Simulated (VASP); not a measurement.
# GaSb in VASP: further runs

GaSb is run at these levels: PBE; tasks: single point.

All numbers are computed with VASP 6.6.1; they aren't measurements. Logs are shortened: lines on timing, memory, paths and dates and some standing lists are left out, and cuts for length are marked.

## (1) The cell of the first run

The cell holds a wire or tube with vacuum around it, 10 atoms: a = 17.800 Å, b = 10.000 Å, c = 7.035 Å, α = 90.00°, β = 90.00°, γ = 90.00°.

## (2) Single point, PBE

The input, INCAR:

```
SYSTEM = GaSb
ALGO = Normal
EDIFF = 1E-6
ENCUT = 520
GGA = PE
ISIF = 2
ISMEAR = 0
LASPH = .TRUE.
LCHARG = .FALSE.
LREAL = .FALSE.
LWAVE = .FALSE.
NBANDS = 56
NELM = 100
PREC = Accurate
SIGMA = 0.05
```

The input, KPOINTS:

```
k-points
0
G
  1 1 5
  0 0 0
```

The input, POSCAR:

```
GaSb
1.0
   17.8000000000      0.0000000000      0.0000000000
    0.0000000000     10.0000000000      0.0000000000
    0.0000000000      0.0000000000      7.0350933061
Ga Sb
5 5
Direct
    0.6585882953      0.4362137063      0.3951855051
    0.5000000000      0.6118023830      0.3007234476
    0.6057965693      0.4984958387      0.7988130106
    0.3414117047      0.4362137063      0.3951855051
    0.3942034307      0.4984958387      0.7988130106
    0.6328682796      0.6155660341      0.1353262073
    0.6950249013      0.3107044916      0.6860672893
    0.3671317204      0.6155660341      0.1353262073
    0.5000000000      0.6662374757      0.6684925279
    0.3049750987      0.3107044916      0.6860672893
```

Potentials or basis: VASP PAW PBE potentials, release 64 (Ga_d, Sb).

On the command line:

```bash
$ cat potpaw_PBE.64/Ga_d/POTCAR potpaw_PBE.64/Sb/POTCAR > POTCAR
$ mpirun -np 1 vasp_std > vasp.out
```

OUTCAR:

```text
SYSTEM = GaSb
   EDIFF = 1E-6
   ENCUT = 520
   GGA = PE
   ISIF = 2
   ISMEAR = 0
   LASPH = .TRUE.
   LREAL = .FALSE.
   NELM = 100
   PREC = Accurate

 ion  position               nearest neighbor table
   1  0.659  0.436  0.395-   7 2.49   6 2.60
   2  0.500  0.612  0.301-   6 2.64   8 2.64   9 2.64
   3  0.606  0.498  0.799-   7 2.58   9 2.68   6 2.68
   4  0.341  0.436  0.395-  10 2.49   8 2.60
   5  0.394  0.498  0.799-  10 2.58   9 2.68   8 2.68
   6  0.633  0.616  0.135-   1 2.60   2 2.64   3 2.68
   7  0.695  0.311  0.686-   1 2.49   3 2.58
   8  0.367  0.616  0.135-   4 2.60   2 2.64   5 2.68
   9  0.500  0.666  0.668-   2 2.64   3 2.68   5 2.68
  10  0.305  0.311  0.686-   4 2.49   5 2.58

  LATTYP: Found a simple orthorhombic cell.
 ALAT       =     7.0350933061
 B/A-ratio  =     1.4214452552
 C/A-ratio  =     2.5301725543

  Lattice vectors:

 A1 = (   0.0000000000,   0.0000000000,  -7.0350933061)
 A2 = (   0.0000000000,  10.0000000000,   0.0000000000)
 A3 = (  17.8000000000,   0.0000000000,   0.0000000000)

Analysis of symmetry for initial positions (statically):
=====================================================================
 Subroutine PRICEL returns:
 Original cell was already a primitive cell.

 Routine SETGRP: Setting up the symmetry group for a
 simple orthorhombic supercell.

 Subroutine GETGRP returns: Found  2 space group operations
 (whereof  2 operations were pure point group operations)
 out of a pool of  8 trial point group operations.

The static configuration has the point symmetry C_1h.

Analysis of symmetry for dynamics (positions and initial velocities):
=====================================================================
 Subroutine PRICEL returns:
 Original cell was already a primitive cell.

 Routine SETGRP: Setting up the symmetry group for a
 simple orthorhombic supercell.

 Subroutine GETGRP returns: Found  2 space group operations
 (whereof  2 operations were pure point group operations)
 out of a pool of  8 trial point group operations.

The dynamic configuration has the point symmetry C_1h.

 Subroutine INISYM returns: Found  2 space group operations
 (whereof  2 operations are pure point group operations),
 and found     1 'primitive' translations

----------------------------------------------------------------------------------------

                                     Primitive cell

  volume of cell :    1252.2466

  direct lattice vectors                    reciprocal lattice vectors
    17.800000000  0.000000000  0.000000000     0.056179775  0.000000000  0.000000000
     0.000000000 10.000000000  0.000000000     0.000000000  0.100000000  0.000000000
     0.000000000  0.000000000  7.035093306     0.000000000  0.000000000  0.142144526

  length of vectors
    17.800000000 10.000000000  7.035093306     0.056179775  0.100000000  0.142144526

  position of ions in fractional coordinates (direct lattice)
     0.658588295  0.436213706  0.395185505
     0.500000000  0.611802383  0.300723448
     0.605796569  0.498495839  0.798813011
     0.341411705  0.436213706  0.395185505
     0.394203431  0.498495839  0.798813011
     0.632868280  0.615566034  0.135326207
     0.695024901  0.310704492  0.686067289
     0.367131720  0.615566034  0.135326207
     0.500000000  0.666237476  0.668492528
     0.304975099  0.310704492  0.686067289

  ion indices of the primitive-cell ions
   primitive index   ion index
                 1           1
                 2           2
                 3           3
                 4           4
                 5           5
                 6           6
                 7           7
                 8           8
                 9           9
                10          10

----------------------------------------------------------------------------------------

 KPOINTS: k-points

Automatic generation of k-mesh.
 Grid dimensions read from file:
 generate k-points for:    1    1    5

 Generating k-lattice:

  Cartesian coordinates                     Fractional coordinates (reciprocal lattice)
     0.056179775  0.000000000  0.000000000     1.000000000  0.000000000  0.000000000
     0.000000000  0.100000000  0.000000000     0.000000000  1.000000000  0.000000000
     0.000000000  0.000000000  0.028428905     0.000000000  0.000000000  0.200000000

  Length of vectors
     0.056179775  0.100000000  0.028428905

  Shift w.r.t. Gamma in fractional coordinates (k-lattice)
     0.000000000  0.000000000  0.000000000

 Subroutine IBZKPT returns following result:
 ===========================================

 Found      3 irreducible k-points:

 Following reciprocal coordinates:
            Coordinates               Weight
  0.000000  0.000000  0.000000      1.000000
  0.000000  0.000000  0.200000      2.000000
  0.000000  0.000000  0.400000      2.000000
   k-points           NKPTS =      3   k-points in BZ     NKDIM =      3   number of bands    NBANDS=     56
   number of dos      NEDOS =    301   number of ions     NIONS =     10
   total plane-waves  NPLWV = 604800
   dimension x,y,z NGX =   140 NGY =   80 NGZ =   54
   dimension x,y,z NGXF=   280 NGYF=  160 NGZF=  108
   ions per type =               5   5
   NGX,Y,Z   is equivalent  to a cutoff of  13.08, 13.30, 12.76 a.u.
   NGXF,Y,Z  is equivalent  to a cutoff of  26.15, 26.60, 25.52 a.u.
 SYSTEM =  GaSb
   PREC   = accura    normal or accurate (medium, high low for compatibility)
   ISTART =      0    job   : 0-new  1-cont  2-samecut
   ICHARG =      2    charge: 1-file 2-atom 10-const
   ISPIN  =      1    spin polarized calculation?
   LNONCOLLINEAR =      F non collinear calculations
   LSORBIT =      F    spin-orbit coupling
   LASPH  =      T    aspherical Exc in radial PAW
   ENCUT  =  520.0 eV  38.22 Ry    6.18 a.u.  33.10 18.59 13.08*2*pi/ulx,y,z
   NELM   =    100;   NELMIN=  2; NELMDL= -5     # of ELM steps
   EDIFF  = 0.1E-05   stopping-criterion for ELM
   LREAL  =      F    real-space projection
   EDIFFG = 0.1E-04   stopping-criterion for IOM
   NSW    =      0    number of steps for IOM
   IBRION =     -1    ionic relax: 0-MD 1-quasi-New 2-CG
   NFREE  =      0    steps in history (QN), initial steepest desc. (CG)
   ISIF   =      2    stress and relaxation
   ISYM   =      2    0-nonsym 1-usesym 2-fastsym
   POTIM  = 0.5000    time-step for ionic-motion
   TEBEG  =    0.0;   TEEND  =   0.0 temperature during run
   PSTRESS=    0.0 pullay stress
   NELECT =      90.0000    total number of electrons
   NUPDOWN=      -1.0000    fix difference up-down
   EMIN   =  10.00;   EMAX   =-10.00  energy-range for DOS
   EFERMI =   0.00;   METHOD = LEGACY
   ISMEAR =     0;   SIGMA  =   0.05  broadening in eV -4-tet -1-fermi 0-gaus
   EFERMI_NEDOS =   21; number of points for ismear=-14 and -15
   IALGO  =     38    algorithm
   IMIX   =      4    mixing-type and parameters
     AMIX     =   0.40;   BMIX     =  1.00
     AMIX_MAG =   1.60;   BMIX_MAG =  1.00
  volume/ion in A,a.u.               =     125.22       845.06
  Fermi-wavevector in a.u.,A,eV,Ry     =   0.680653  1.286248  6.303421  0.463288
  Thomas-Fermi vector in A             =   1.759206
   LORBIT       =      0    0 simple, 1 ext, 2 COOP (PROOUT), +10 PAW based schemes
   GGA     = PE    functional components
   LHFCALC =     F    Hartree Fock is set to
   AEXX    =    0.0000 exact exchange contribution
   IVDW    =     0    specifies the selected vdW correction
   LEPSILON=     F    determine dielectric tensor
   LRPA    =     F    only Hartree local field effects (RPA)
 non-spin polarized calculation
 Gauss-broadening in eV      SIGMA  =   0.05
  energy-cutoff  :      520.00
  volume of cell :     1252.25
 maximum number of plane-waves:     33724
 NGX is ok and might be reduce to   140

 number of electron      90.0000002 magnetization

 Free energy of the ion-electron system (eV)
  ---------------------------------------------------
  ext. energy  EPLUGINS =         0.00000000
  ---------------------------------------------------
  free energy    TOTEN  =       -31.83742861 eV

  energy without entropy =      -31.83742861  energy(sigma->0) =      -31.83742861

 E-fermi :  -2.5651     XC(G=0):  -3.1928

 val. band max:       -2.7972142849   @ k =   0.0000   0.0000   0.0000
 cond. band min:      -1.7437384334   @ k =   0.0000   0.0000   0.2000
 fundamental gap:      1.0534758515
 Fermi energy:        -2.5651154920

 k-point     1 :       0.0000    0.0000    0.0000
  band No.  band energies     occupation
      1     -17.6682      2.00000
      2     -17.6680      2.00000
      3     -17.6446      2.00000
      4     -17.6445      2.00000
      5     -17.6260      2.00000
      6     -17.6243      2.00000
[... 48 lines left out ...]
     55       0.8090      0.00000
     56       0.9344      0.00000

 k-point     2 :       0.0000    0.0000    0.2000
  band No.  band energies     occupation
      1     -17.6687      2.00000
      2     -17.6685      2.00000
      3     -17.6446      2.00000
      4     -17.6444      2.00000
      5     -17.6252      2.00000
      6     -17.6236      2.00000
[... 48 lines left out ...]
     55       0.3732      0.00000
     56       0.8611      0.00000

 k-point     3 :       0.0000    0.0000    0.4000
  band No.  band energies     occupation
      1     -17.6696      2.00000
      2     -17.6694      2.00000
      3     -17.6445      2.00000
      4     -17.6443      2.00000
      5     -17.6239      2.00000
      6     -17.6223      2.00000
[... 48 lines left out ...]
     55       0.3421      0.00000
     56       0.5672      0.00000

------------------------ aborting loop because EDIFF is reached ----------------------------------------

  FORCE on cell =-STRESS in cart. coord.  units (eV):
  Direction    XX          YY          ZZ          XY          YZ          ZX
  --------------------------------------------------------------------------------------
  -------------------------------------------------------------------------------------
  Total        0.1689897      0.0938351      0.2836116      0.0000000     -0.1246546      0.0000000
  in kB        0.2162126      0.1200566      0.3628647      0.0000000     -0.1594884      0.0000000
  external PRESSURE =       0.2330446 kB  Pullay stress =       0.0000000 kB

 VOLUME and BASIS-vectors are now :
 -----------------------------------------------------------------------------
  energy-cutoff  :      520.00
  volume of cell :     1252.25
      direct lattice vectors                 reciprocal lattice vectors
    17.800000000  0.000000000  0.000000000     0.056179775  0.000000000  0.000000000
     0.000000000 10.000000000  0.000000000     0.000000000  0.100000000  0.000000000
     0.000000000  0.000000000  7.035093306     0.000000000  0.000000000  0.142144526

 POSITION                                       TOTAL-FORCE (eV/Angst)
 -----------------------------------------------------------------------------------
     11.72287      4.36214      2.78017        -0.009830     -0.003480     -0.005234
      8.90000      6.11802      2.11562         0.000000     -0.016287      0.002494
     10.78318      4.98496      5.61972        -0.002692     -0.004705     -0.005910
      6.07713      4.36214      2.78017         0.009830     -0.003480     -0.005234
      7.01682      4.98496      5.61972         0.002692     -0.004705     -0.005910
     11.26506      6.15566      0.95203         0.012318      0.032822     -0.020967
     12.37144      3.10704      4.82655         0.026737     -0.035152      0.022934
      6.53494      6.15566      0.95203        -0.012318      0.032822     -0.020967
      8.90000      6.66237      4.70291         0.000000      0.037316      0.015861
      5.42856      3.10704      4.82655        -0.026737     -0.035152      0.022934
 -----------------------------------------------------------------------------------
    total drift:                                0.000000      0.003456      0.000362

  FREE ENERGIE OF THE ION-ELECTRON SYSTEM (eV)
  ---------------------------------------------------
  free  energy   TOTEN  =       -31.8374286132 eV

  energy  without entropy=      -31.8374286132  energy(sigma->0) =      -31.83742861
```

Run time: 6.9 min. Hardware: 1 thread of Intel Xeon Platinum 8488C (Sapphire Rapids), shared host; peak memory 1.1 GiB.

What came out:

| Quantity | Value |
| --- | --- |
| Free energy | -31.8374 eV |
| Largest force | 0.050 eV/Å |
| Band gap on the k mesh | 1.05 eV (least direct gap 1.10 eV) |

Forces in eV/Å, atoms in the order of the input:
```
Ga  -0.010 -0.003 -0.005
Ga   0.000 -0.016  0.002
Ga  -0.003 -0.005 -0.006
Ga   0.010 -0.003 -0.005
Ga   0.003 -0.005 -0.006
Sb   0.012  0.033 -0.021
Sb   0.027 -0.035  0.023
Sb  -0.012  0.033 -0.021
Sb   0.000  0.037  0.016
Sb  -0.027 -0.035  0.023
```

Caveat: spin-orbit coupling is left out, which moves the levels of the heavy elements.

## (3) Single point, PBE

This run uses another cell than the first one.

The input, INCAR:

```
ALGO     = Normal         # electronic algorithm
EDIFF    = 1E-6           # SCF threshold, eV
ENCUT    = 520            # plane-wave cutoff, eV
GGA      = PE             # functional
ISIF     = 2              # what is computed and relaxed
ISMEAR   = 0              # smearing method
LASPH    = True           # aspherical terms in the spheres
LCHARG   = False          # write CHGCAR
LREAL    = False          # projectors in reciprocal space
LWAVE    = False          # write WAVECAR
NBANDS   = 56             # bands
NELM     = 60             # most SCF steps
PREC     = Accurate       # precision mode
SIGMA    = 0.05           # smearing width, eV
```

The input, KPOINTS:

```
k-points
0
Gamma
  1 1 5
```

The input, POSCAR:

```
GaSb
1.0
   17.8000000000      0.0000000000      0.0000000000
    0.0000000000     10.0000000000      0.0000000000
    0.0000000000      0.0000000000      7.5789833803
Ga Sb
5 5
Direct
    0.7458274211      0.4651641641      0.3333333333
    0.5000000000      0.4651641641      0.3333333333
    0.6229137105      0.4651641641      0.8333333333
    0.2541725789      0.4651641641      0.3333333333
    0.3770862895      0.4651641641      0.8333333333
    0.6229137105      0.5348358359      0.1666666667
    0.7458274211      0.5348358359      0.6666666667
    0.3770862895      0.5348358359      0.1666666667
    0.5000000000      0.5348358359      0.6666666667
    0.2541725789      0.5348358359      0.6666666667
```

Potentials or basis: VASP PAW PBE potentials, release 64 (Ga_d, Sb).

On the command line:

```bash
$ cat potpaw_PBE.64/Ga_d/POTCAR potpaw_PBE.64/Sb/POTCAR > POTCAR
$ mpirun -np 1 vasp_std > vasp.out
```

Run time: 6.9 min. Hardware: 1 thread of Intel Xeon Platinum 8488C (Sapphire Rapids), shared host; peak memory 1.1 GiB.

It converged, with:

| Quantity | Value |
| --- | --- |
| Free energy | -29.4841 eV |
| Largest force | 0.745 eV/Å |
| Band gap on the k mesh | 0.08 eV |

Forces in eV/Å, atoms in the order of the input:
```
Ga  -0.380 -0.140  0.626
Ga   0.000 -0.123  0.262
Ga   0.060 -0.116 -0.428
Ga   0.380 -0.140  0.626
Ga  -0.060 -0.116 -0.428
Sb   0.069  0.232 -0.313
Sb   0.395  0.069 -0.044
Sb  -0.069  0.232 -0.313
Sb   0.000  0.034  0.057
Sb  -0.395  0.069 -0.044
```

Levels at points of the mesh, in eV from the valence-band top:
```
           k point  band 41  band 42  band 43  band 44  band 45  band 46  band 47  band 48  band 49  band 50
(0.00, 0.00, 0.00)    -0.99    -0.69    -0.42    -0.30     0.00     0.08     0.56     1.12     1.34     1.56
```

Caveat: semilocal functionals underestimate gaps, and a narrow one can read as zero; spin-orbit coupling is left out, which moves the levels of the heavy elements.
